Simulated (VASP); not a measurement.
The system is NaI.

```
Na I
1.0
     3.27853    3.31732    0.06413
     3.25985   -3.17038    6.39543
     3.16641   -3.33345   -6.43025
Na I
4 4
Cartesian
  6.4673 -3.2818 3.2208
  3.1245 -3.1908 0.0411
  0.0217 0.0146 -0.0365
  3.3040 0.1131 3.3074
  3.2057 -3.3501 -3.2617
  6.5078 -3.1987 -0.0406
  3.1730 0.0241 0.0486
  3.2917 -3.1776 3.1403
```

| Quantity | Value |
| --- | --- |
| Program | VASP 6.6.1 |
| Task | relaxation of cell and atoms |
| Functional | PBE |
| Potentials or basis | VASP PAW PBE potentials, release 64 (Na_pv, I) |
| Cutoff | 600 eV |
| k mesh | 4 × 2 × 2 |
| Occupations | gaussian, width 0.1 eV |
| Spin | no spin polarisation |

At the start: pressure 0.4 GPa; volume 34.17 Å³/atom.

Task: Where does the relaxation end?

Result: Over 10 steps the energy falls by 6.5 meV/atom and the volume is 34.86 Å³/atom (+2.0 %); space group P1 (No. 1, to 0.1 Å) before, Pmmn (No. 59, to 0.1 Å).

The path:
```tsv
step	energy change (eV)	largest force (eV/Å)	pressure (GPa)	volume (Å³)
1	0.0000	0.1540	0.42	273.39
2	-0.0165	0.1299	0.18	276.94
3	-0.0263	0.0804	-0.40	287.62
4	-0.0291	0.0937	-0.22	284.30
5	-0.0359	0.0834	-0.17	282.89
6	-0.0442	0.0625	-0.02	279.89
7	-0.0451	0.0611	0.05	278.46
8	-0.0478	0.0503	0.03	278.83
9	-0.0506	0.0302	-0.04	279.78
10	-0.0520	0.0237	0.01	278.85
```

Final structure:
```
CELL_PARAMETERS angstrom
3.26580 3.26921 -0.00865
3.26533 -3.28812 6.51893
3.27873 -3.26371 -6.51425
ATOMIC_POSITIONS crystal
Na 0.49695 0.00305 0.50412
Na 0.99784 0.49712 0.49721
Na 0.00096 0.99605 0.99903
Na 0.50269 0.50325 0.00121
I 0.99776 0.25163 0.75063
I 0.50272 0.74880 0.74732
I 0.49923 0.24834 0.24859
I 0.00183 0.75176 0.25190
```

Caveat: the k points lie up to 0.42 Å⁻¹ apart in the final cell.

Time and hardware: the PBE cell relaxation behind this (8 atoms in its input) took 7.7 min on one MPI rank of Intel Xeon Platinum 8488C (Sapphire Rapids). Command: `mpirun -np 1 vasp_std > vasp.out`. The host was shared with other jobs, which can slow a run.
